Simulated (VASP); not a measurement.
Here is a VASP 6.6.1 calculation.

INCAR

```
SYSTEM = Ti
  ALGO = Fast
  EDIFF = 1E-6
  ENCUT = 520
  GGA = PS
  ISIF = 2
  ISMEAR = 0
  LASPH = .True.
  LCHARG = .False.
  LREAL = .False.
  LWAVE = .False.
  NBANDS = 25
  NELM = 100
  PREC = Accurate
  SIGMA = 0.15
```

The input KPOINTS:

```
k-points
0
Gamma
  12 12 18
  0 0 0
```

The input POSCAR:

```
Ti
1.0
    4.4024078121      0.0000000000      0.0000000000
   -2.2012039060      3.8125970031      0.0000000000
    0.0000000000      0.0000000000      2.9387333371
Ti
3
Direct
    0.0000000000      0.0000000000      0.0000000000
    0.3333333333      0.6666666667      0.5000000000
    0.6666666667      0.3333333333      0.5000000000
```

Potentials or basis: VASP PAW PBE potentials, release 64 (Ti_sv).

Run with:

```bash
$ cat potpaw_PBE.64/Ti_sv/POTCAR > POTCAR
$ mpirun -np 1 vasp_std > vasp.out
```

Problem. What does it give for the pressure?

Solution. -0.2 GPa.

Problem. What does it give for the band gap on the k mesh?

Solution. Zero (bands 18 and 19 overlap by 0.57 eV).

Stress tensor (GPa, compression positive):
```
 4.13  0.00  0.00
 0.00  4.13  0.00
 0.00  0.00 -9.00
```

Caveat: the cell differs from its parent crystal (strain -0.025 along x and y, +0.050 along z); the stress differs along the axes, from -9 to 4 GPa; the PAW data sets were made with another functional, which shifts forces and pressure a little.

Cost: the PBEsol single point behind this (3 atoms in its input) took 11 min (wall time) on one MPI rank of Intel Xeon Platinum 8488C (Sapphire Rapids). The host was shared with other jobs, which can slow a run.
